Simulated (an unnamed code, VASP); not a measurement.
Two plane-wave programs on Bi

```
Bi
1.0
     4.01300    0.00000    0.00000
    -2.00650    3.47536    0.00000
     0.00000    0.00000   28.00000
Bi
2
Cartesian
  0.0000 2.3169 15.1025
  2.0065 1.1585 12.8975
```

Alike in both runs: task single point; functional LDA; k mesh 9 × 9 × 1; occupations gaussian, width 0.02 eV; no spin polarisation.

|  | VASP | unnamed code |
| --- | --- | --- |
| version | VASP 6.6.1 | unnamed code |
| potentials or method | VASP PAW LDA potentials, release 64 (Bi_d) | scalar-relativistic, plane waves, PAW |
| plane-wave cutoff (eV) | 520 | 420 |
| valence electrons in the cell | 30 | 30 |

```csv
,VASP,unnamed code,unnamed code less VASP
gap on the k mesh at the Fermi level (eV),none,none,-
rms of the force components (eV/Å),1.129,1.141,+0.0123
```

LDA's correlation is that of Perdew and Zunger in VASP and of Perdew and Wang (1992) in the unnamed code. Atom by atom the forces differ by 0.012 eV/Å (rms over components). A gap of «none» marks a metal or a gap that the smearing closes.

Neither program's run includes spin-orbit coupling.

Time and hardware:

- unnamed code: 5.4 s of wall time on 1 thread of an Arm Neoverse V1, started by `dft run input.yaml --threads 1 --pin off --max-ram 3072MiB --backend cpu --events-out ev --progress --plain --runs-dir out`.

Each run was timed once on a shared host, so it is rough. A time includes anything else that the run computed. The unnamed code was a development build. These times show the scale of the cost.
